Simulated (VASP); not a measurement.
# Ru8N in VASP: single point with PBE+D3(BJ)

Aim: the single point of Ru8N with PBE+D3(BJ).

Program: VASP 6.6.1. These are calculated values, not measurements. Logs are shortened: lines on timing, memory, paths and dates and some standing lists are left out, and cuts for length are marked.

### 1 The cell of the first run

The cell holds a slab with vacuum, 18 atoms: a = 5.395 Å, b = 5.395 Å, c = 25.038 Å, α = 90.00°, β = 90.00°, γ = 120.00°.

### 2 Single point, PBE+D3(BJ)

INCAR

```
SYSTEM = Ru8N
  ALGO = Normal
  DIPOL = 0.5 0.5 0.317
  EDIFF = 1E-6
  ENCUT = 520
  GGA = PE
  GGA_COMPAT = .False.
  IDIPOL = 3
  ISIF = 2
  ISMEAR = 0
  IVDW = 12
  KPAR = 4
  LASPH = .True.
  LCHARG = .True.
  LDIPOL = .True.
  LREAL = .False.
  LVACPOTAV = .True.
  LVHAR = .True.
  LWAVE = .False.
  NBANDS = 132
  NELM = 120
  NELMDL = -8
  PREC = Accurate
  SIGMA = 0.1
```

KPOINTS

```
k-points
0
Gamma
  6 6 1
  0 0 0
```

POSCAR

```
Ru8N
1.0
    5.3951895594      0.0000000000      0.0000000000
   -2.6975947797      4.6723712167      0.0000000000
    0.0000000000      0.0000000000     25.0383144398
Ru N
16 2
Direct
    0.3333333333      0.1666666667      0.1597551628
    0.3333333333      0.6666666667      0.1597551628
    0.8333333333      0.1666666667      0.1597551628
    0.8333333333      0.6666666667      0.1597551628
    0.1666666667      0.3333333333      0.2449409688
    0.1666666667      0.8333333333      0.2449409688
    0.6666666667      0.3333333333      0.2449409688
    0.6666666667      0.8333333333      0.2449409688
    0.3333333333      0.1666666667      0.3299719610
    0.3333333333      0.6666666667      0.3299719610
    0.8333333333      0.1666666667      0.3299719610
    0.8333333333      0.6666666667      0.3299719610
    0.1666666667      0.3333333333      0.4128997766
    0.1666666667      0.8333333333      0.4128997766
    0.6666666667      0.3333333333      0.4128997766
    0.6666666667      0.8333333333      0.4128997766
    0.1666666667      0.4166666667      0.5327161488
    0.1666666667      0.4166666667      0.5766488185
```

Potentials or basis: VASP PAW PBE potentials, release 64 (Ru_pv, N).

Started as:

```bash
$ cat potpaw_PBE.64/Ru_pv/POTCAR potpaw_PBE.64/N/POTCAR > POTCAR
$ mpirun -np 4 vasp_std > vasp.out
```

OUTCAR:

```text
SYSTEM = Ru8N
   EDIFF = 1E-6
   ENCUT = 520
   GGA = PE
   ISIF = 2
   ISMEAR = 0
   IVDW = 12
   LASPH = .True.
   LREAL = .False.
   NELM = 120
   NELMDL = -8
   PREC = Accurate
 IVDW          = 12

 ion  position               nearest neighbor table
   1  0.333  0.167  0.160-   5 2.64   7 2.64   6 2.64   3 2.70   3 2.70   2 2.70   2 2.70   4 2.70
                             4 2.70
   2  0.333  0.667  0.160-   6 2.64   8 2.64   5 2.64   4 2.70   4 2.70   3 2.70   1 2.70   1 2.70
                             3 2.70
   3  0.833  0.167  0.160-   7 2.64   5 2.64   8 2.64   1 2.70   1 2.70   2 2.70   4 2.70   4 2.70
                             2 2.70
   4  0.833  0.667  0.160-   8 2.64   6 2.64   7 2.64   2 2.70   2 2.70   1 2.70   3 2.70   3 2.70
                             1 2.70
   5  0.167  0.333  0.245-   9 2.64  11 2.64  10 2.64   1 2.64   3 2.64   2 2.64   7 2.70   7 2.70
                             6 2.70   6 2.70   8 2.70   8 2.70
   6  0.167  0.833  0.245-  10 2.64  12 2.64   9 2.64   2 2.64   4 2.64   1 2.64   8 2.70   8 2.70
                             7 2.70   5 2.70   5 2.70   7 2.70
   7  0.667  0.333  0.245-  11 2.64   9 2.64  12 2.64   3 2.64   1 2.64   4 2.64   5 2.70   5 2.70
                             6 2.70   8 2.70   8 2.70   6 2.70
   8  0.667  0.833  0.245-  12 2.64  10 2.64  11 2.64   4 2.64   2 2.64   3 2.64   6 2.70   6 2.70
                             5 2.70   7 2.70   7 2.70   5 2.70
   9  0.333  0.167  0.330-  13 2.60  15 2.60  14 2.60   5 2.64   7 2.64   6 2.64  11 2.70  11 2.70
                            10 2.70  10 2.70  12 2.70  12 2.70
  10  0.333  0.667  0.330-  14 2.60  16 2.60  13 2.60   6 2.64   8 2.64   5 2.64  12 2.70  12 2.70
                            11 2.70   9 2.70   9 2.70  11 2.70
  11  0.833  0.167  0.330-  15 2.60  13 2.60  16 2.60   7 2.64   5 2.64   8 2.64   9 2.70   9 2.70
                            10 2.70  12 2.70  12 2.70  10 2.70
  12  0.833  0.667  0.330-  16 2.60  14 2.60  15 2.60   8 2.64   6 2.64   7 2.64  10 2.70  10 2.70
                             9 2.70  11 2.70  11 2.70   9 2.70
  13  0.167  0.333  0.413-   9 2.60  11 2.60  10 2.60  15 2.70  15 2.70  16 2.70  14 2.70  14 2.70
                            16 2.70
  14  0.167  0.833  0.413-  10 2.60  12 2.60   9 2.60  16 2.70  16 2.70  13 2.70  13 2.70  15 2.70
                            15 2.70
  15  0.667  0.333  0.413-  11 2.60   9 2.60  12 2.60  13 2.70  13 2.70  16 2.70  16 2.70  14 2.70
                            14 2.70
  16  0.667  0.833  0.413-  12 2.60  10 2.60  11 2.60  14 2.70  14 2.70  15 2.70  15 2.70  13 2.70
                            13 2.70
  17  0.167  0.417  0.533-  18 1.10
  18  0.167  0.417  0.577-  17 1.10

  LATTYP: Found a hexagonal cell.
 ALAT       =     5.3951895594
 C/A-ratio  =     4.6408590772

  Lattice vectors:

 A1 = (   5.3951895594,   0.0000000000,   0.0000000000)
 A2 = (  -2.6975947797,   4.6723712167,   0.0000000000)
 A3 = (   0.0000000000,   0.0000000000,  25.0383144398)

Analysis of symmetry for initial positions (statically):
=====================================================================
 Subroutine PRICEL returns:
 Original cell was already a primitive cell.

 Routine SETGRP: Setting up the symmetry group for a
 hexagonal supercell.

 Subroutine GETGRP returns: Found  1 space group operations
 (whereof  1 operations were pure point group operations)
 out of a pool of 24 trial point group operations.

The static configuration has the point symmetry C_1 .

Analysis of symmetry for dynamics (positions and initial velocities):
=====================================================================
 Subroutine PRICEL returns:
 Original cell was already a primitive cell.

 Routine SETGRP: Setting up the symmetry group for a
 hexagonal supercell.

 Subroutine GETGRP returns: Found  1 space group operations
 (whereof  1 operations were pure point group operations)
 out of a pool of 24 trial point group operations.

The dynamic configuration has the point symmetry C_1 .

 Subroutine INISYM returns: Found  1 space group operations
 (whereof  1 operations are pure point group operations),
 and found     1 'primitive' translations

----------------------------------------------------------------------------------------

                                     Primitive cell

  volume of cell :     631.1741

  direct lattice vectors                    reciprocal lattice vectors
     5.395189559  0.000000000  0.000000000     0.185350299  0.107012045  0.000000000
    -2.697594780  4.672371217  0.000000000     0.000000000  0.214024090  0.000000000
     0.000000000  0.000000000 25.038314440     0.000000000  0.000000000  0.039938791

  length of vectors
     5.395189559  5.395189559 25.038314440     0.214024090  0.214024090  0.039938791

  position of ions in fractional coordinates (direct lattice)
     0.333333333  0.166666667  0.159755163
     0.333333333  0.666666667  0.159755163
     0.833333333  0.166666667  0.159755163
     0.833333333  0.666666667  0.159755163
     0.166666667  0.333333333  0.244940969
     0.166666667  0.833333333  0.244940969
[... 10 lines left out ...]
     0.166666667  0.416666667  0.532716149
     0.166666667  0.416666667  0.576648818

  ion indices of the primitive-cell ions
   primitive index   ion index
                 1           1
                 2           2
                 3           3
                 4           4
                 5           5
                 6           6
[... 10 lines left out ...]
                17          17
                18          18

----------------------------------------------------------------------------------------

 KPOINTS: k-points

Automatic generation of k-mesh.
 Grid dimensions read from file:
 generate k-points for:    6    6    1

 Generating k-lattice:

  Cartesian coordinates                     Fractional coordinates (reciprocal lattice)
     0.030891717  0.017835341  0.000000000     0.166666667  0.000000000  0.000000000
     0.000000000  0.035670682  0.000000000     0.000000000  0.166666667  0.000000000
     0.000000000  0.000000000  0.039938791     0.000000000  0.000000000  1.000000000

  Length of vectors
     0.035670682  0.035670682  0.039938791

  Shift w.r.t. Gamma in fractional coordinates (k-lattice)
     0.000000000  0.000000000  0.000000000

 Subroutine IBZKPT returns following result:
 ===========================================

 Found     20 irreducible k-points:

 Following reciprocal coordinates:
            Coordinates               Weight
  0.000000  0.000000  0.000000      1.000000
  0.166667  0.000000  0.000000      2.000000
  0.000000  0.166667  0.000000      2.000000
 -0.166667  0.166667  0.000000      2.000000
  0.333333  0.000000  0.000000      2.000000
  0.000000  0.333333  0.000000      2.000000
[... 12 lines left out ...]
  0.500000 -0.166667  0.000000      2.000000
  0.333333  0.333333  0.000000      2.000000
   k-points           NKPTS =     20   k-points in BZ     NKDIM =     20   number of bands    NBANDS=    132
   number of dos      NEDOS =    301   number of ions     NIONS =     18
   total plane-waves  NPLWV = 307200
   dimension x,y,z NGX =    40 NGY =   40 NGZ =  192
   dimension x,y,z NGXF=    80 NGYF=   80 NGZF=  384
   ions per type =              16   2
   NGX,Y,Z   is equivalent  to a cutoff of  12.33, 12.33, 12.75 a.u.
   NGXF,Y,Z  is equivalent  to a cutoff of  24.65, 24.65, 25.50 a.u.
 SYSTEM =  Ru8N
   PREC   = accura    normal or accurate (medium, high low for compatibility)
   ISTART =      0    job   : 0-new  1-cont  2-samecut
   ICHARG =      2    charge: 1-file 2-atom 10-const
   ISPIN  =      1    spin polarized calculation?
   LNONCOLLINEAR =      F non collinear calculations
   LSORBIT =      F    spin-orbit coupling
   LASPH  =      T    aspherical Exc in radial PAW
   ENCUT  =  520.0 eV  38.22 Ry    6.18 a.u.  10.03 10.03 46.55*2*pi/ulx,y,z
   NELM   =    120;   NELMIN=  2; NELMDL= -8     # of ELM steps
   EDIFF  = 0.1E-05   stopping-criterion for ELM
   LREAL  =      F    real-space projection
   EDIFFG = 0.1E-04   stopping-criterion for IOM
   NSW    =      0    number of steps for IOM
   IBRION =     -1    ionic relax: 0-MD 1-quasi-New 2-CG
   NFREE  =      0    steps in history (QN), initial steepest desc. (CG)
   ISIF   =      2    stress and relaxation
   ISYM   =      2    0-nonsym 1-usesym 2-fastsym
   POTIM  = 0.5000    time-step for ionic-motion
   TEBEG  =    0.0;   TEEND  =   0.0 temperature during run
   PSTRESS=    0.0 pullay stress
   NELECT =     234.0000    total number of electrons
   NUPDOWN=      -1.0000    fix difference up-down
   EMIN   =  10.00;   EMAX   =-10.00  energy-range for DOS
   EFERMI =   0.00;   METHOD = LEGACY
   ISMEAR =     0;   SIGMA  =   0.10  broadening in eV -4-tet -1-fermi 0-gaus
   EFERMI_NEDOS =   21; number of points for ismear=-14 and -15
   IALGO  =     38    algorithm
   IMIX   =      4    mixing-type and parameters
     AMIX     =   0.40;   BMIX     =  1.00
     AMIX_MAG =   1.60;   BMIX_MAG =  1.00
  volume/ion in A,a.u.               =      35.07       236.63
  Fermi-wavevector in a.u.,A,eV,Ry     =   1.176063  2.222436 18.818531  1.383123
  Thomas-Fermi vector in A             =   2.312433
   LORBIT       =      0    0 simple, 1 ext, 2 COOP (PROOUT), +10 PAW based schemes
   GGA     = PE    functional components
   LHFCALC =     F    Hartree Fock is set to
   AEXX    =    0.0000 exact exchange contribution
   IVDW    =    12    specifies the selected vdW correction
   LEPSILON=     F    determine dielectric tensor
   LRPA    =     F    only Hartree local field effects (RPA)
 non-spin polarized calculation
 Gauss-broadening in eV      SIGMA  =   0.10
  energy-cutoff  :      520.00
  volume of cell :      631.17
 maximum number of plane-waves:     17040
   NGX = 21   NGY = 21   NGZ = 93

 dipolmoment           0.000000      0.000000      0.007820 electrons x Angstroem

 number of electron     234.0000050 magnetization

 dipolmoment           0.000000      0.000000     -0.046972 electrons x Angstroem

 Free energy of the ion-electron system (eV)
  ---------------------------------------------------
  ext. energy  EPLUGINS =         0.00000000
  ---------------------------------------------------
  free energy    TOTEN  =      -155.96208805 eV

  energy without entropy =     -155.86455237  energy(sigma->0) =     -155.91332021

 E-fermi :   1.5383     XC(G=0):  -6.1326

 val. band max:        1.5275087556   @ k =   0.5000  -0.1667   0.0000
 cond. band min:       1.5583398771   @ k =  -0.3333   0.3333   0.0000
 fundamental gap:      0.0308311215
 Fermi energy:         1.5383252705

 k-point     1 :       0.0000    0.0000    0.0000
  band No.  band energies     occupation
      1     -42.1661      2.00000
      2     -42.1584      2.00000
      3     -42.1572      2.00000
      4     -42.1350      2.00000
      5     -42.0872      2.00000
      6     -42.0871      2.00000
[... 121 lines left out ...]
    128       2.9583      0.00000
    129       2.9595      0.00000

 k-point     2 :       0.1667    0.0000    0.0000
  band No.  band energies     occupation
      1     -42.1364      2.00000
      2     -42.1296      2.00000
      3     -42.1175      2.00000
      4     -42.1119      2.00000
      5     -42.0632      2.00000
      6     -42.0626      2.00000
[... 2497 lines left out ...]
    128       2.3751      0.00000
    129       2.3951      0.00000
 [bands above 129 left out]

------------------------ aborting loop because EDIFF is reached ----------------------------------------

 Edisp (eV)   -7.57868

 E8    (eV) :    -3.5549

  FORCE on cell =-STRESS in cart. coord.  units (eV):
  Direction    XX          YY          ZZ          XY          YZ          ZX
  --------------------------------------------------------------------------------------
  -------------------------------------------------------------------------------------
  Total     -11.64957   -11.62680    -2.10823     0.03165    -0.18006     0.10865
  in kB     -29.57136   -29.51357    -5.35155     0.08035    -0.45707     0.27580
  external pressure =      -21.48 kB  Pullay stress =        0.00 kB

 VOLUME and BASIS-vectors are now :
 -----------------------------------------------------------------------------
  energy-cutoff  :      520.00
  volume of cell :      631.17
      direct lattice vectors                 reciprocal lattice vectors
     5.395189559  0.000000000  0.000000000     0.185350299  0.107012045  0.000000000
    -2.697594780  4.672371217  0.000000000     0.000000000  0.214024090  0.000000000
     0.000000000  0.000000000 25.038314440     0.000000000  0.000000000  0.039938791

 POSITION                                       TOTAL-FORCE (eV/Angst)
 -----------------------------------------------------------------------------------
      1.34880      0.77873      4.00000         0.014782     -0.004370      0.514485
     -0.00000      3.11491      4.00000        -0.002907      0.010552      0.524456
      4.04639      0.77873      4.00000        -0.014377     -0.000936      0.517613
      2.69759      3.11491      4.00000         0.003225     -0.006304      0.509972
      0.00000      1.55746      6.13291         0.000662     -0.002307     -0.516916
     -1.34880      3.89364      6.13291        -0.013106     -0.006328     -0.536127
[... 10 lines left out ...]
     -0.22480      1.94682     13.33831         0.051445     -0.090127     -2.302835
     -0.22480      1.94682     14.43831        -0.014114      0.024858      2.257126
 -----------------------------------------------------------------------------------
    total drift:                                0.000070      0.000150     -0.000636

  FREE ENERGIE OF THE ION-ELECTRON SYSTEM (eV)
  ---------------------------------------------------
  free  energy   TOTEN  =      -163.5407676110 eV

  energy  without entropy=     -163.4432319308  energy(sigma->0) =     -163.49199977

 vacuum level on the upper side and lower side of the slab         6.281         6.618
```

Run time: 33 min. Hardware: 4 MPI ranks of Intel Xeon Platinum 8259CL at 2.50GHz (Skylake/Cascade Lake), shared host; peak memory 1.4 GiB.

Results:

```
Free energy                : -163.5408 eV
Largest force              : 2.305 eV/Å
Band gap on the k mesh     : zero (bands 117 and 118 overlap by 1.25 eV)
Dispersion energy per atom : -0.421 eV
```

Forces on the atoms (eV/Å):
```
Ru   0.015 -0.004  0.514
Ru  -0.003  0.011  0.524
Ru  -0.014 -0.001  0.518
Ru   0.003 -0.006  0.510
Ru   0.001 -0.002 -0.517
Ru  -0.013 -0.006 -0.536
Ru   0.001  0.017 -0.532
Ru   0.010 -0.004 -0.537
Ru   0.071 -0.040  0.096
Ru   0.001  0.091 -0.032
Ru  -0.078 -0.044  0.015
Ru   0.001 -0.008 -0.091
Ru   0.002  0.006  0.236
Ru  -0.039  0.045 -0.044
Ru  -0.031 -0.001 -0.035
Ru   0.036  0.012 -0.043
N    0.051 -0.090 -2.303
N   -0.014  0.025  2.257
```

Caveat: the standard files for N, O and F lose accuracy on very short bonds.

The gap in the log of VASP goes by the Fermi energy; the results here count the filled bands.